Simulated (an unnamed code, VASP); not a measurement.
Ni: VASP beside the unnamed code

```
Ni
1.0
     0.00000    1.75990    1.75990
     1.75990    0.00000    1.75990
     1.75990    1.75990    0.00000
Ni
1
Direct
  0.00000 0.00000 0.00000
```

Alike in both runs: functional PBE; k mesh 28 × 28 × 28; occupations gaussian, width 0.2 eV; collinear spin.

The unnamed code relaxed the structure, and its values are those at the end. VASP's run is a single point on that final structure, the one shown.

|  | VASP | unnamed code |
| --- | --- | --- |
| version | VASP 6.6.1 | unnamed code |
| potentials or method | VASP PAW PBE potentials, release 64 (Ni) | scalar-relativistic, plane waves, PAW |
| plane-wave cutoff (eV) | 600 | 420 |
| valence electrons in the cell | 10 | 18 |

VASP gave:

```
gap on the k mesh at the Fermi level (eV)                     : none
pressure (GPa)                                                : -0.2
net moment per atom (μB)                                      : 0.62
size of the moment on the site where the two differ most (μB) : 0.63
```

**Question.** What did the unnamed code give for the same quantities?

**Answer.** gap on the k mesh at the Fermi level (eV): none; pressure (GPa): 0.0; net moment per atom (μB): 0.63; size of the moment on the site where the two differ most (μB): 0.67.

Site moments also hang on the region over which each program counts them. A gap of «none» marks a metal or a gap that the smearing closes. VASP's potentials hold 10 valence electrons a cell and the unnamed code's 18, so a difference there can come from the potentials and not from the codes.

Cost of the runs:

|  | VASP | unnamed code |
| --- | --- | --- |
| wall time | not given | 21 s |
| run on | 1 core | 4 threads |
| processor | virtual AMD Turin | Arm Neoverse V1 |
| launch command | `mpirun -np 1 vasp_std > vasp.out` | `dft run input.yaml --threads 4 --pin off --max-ram 10240MiB --backend cpu --events-out ev --progress --plain --runs-dir out` |

Each run was timed once on a shared host, so it is rough. The unnamed code's time covers its whole relaxation, of 4 steps. The unnamed code was a development build. These times show the scale of the cost.
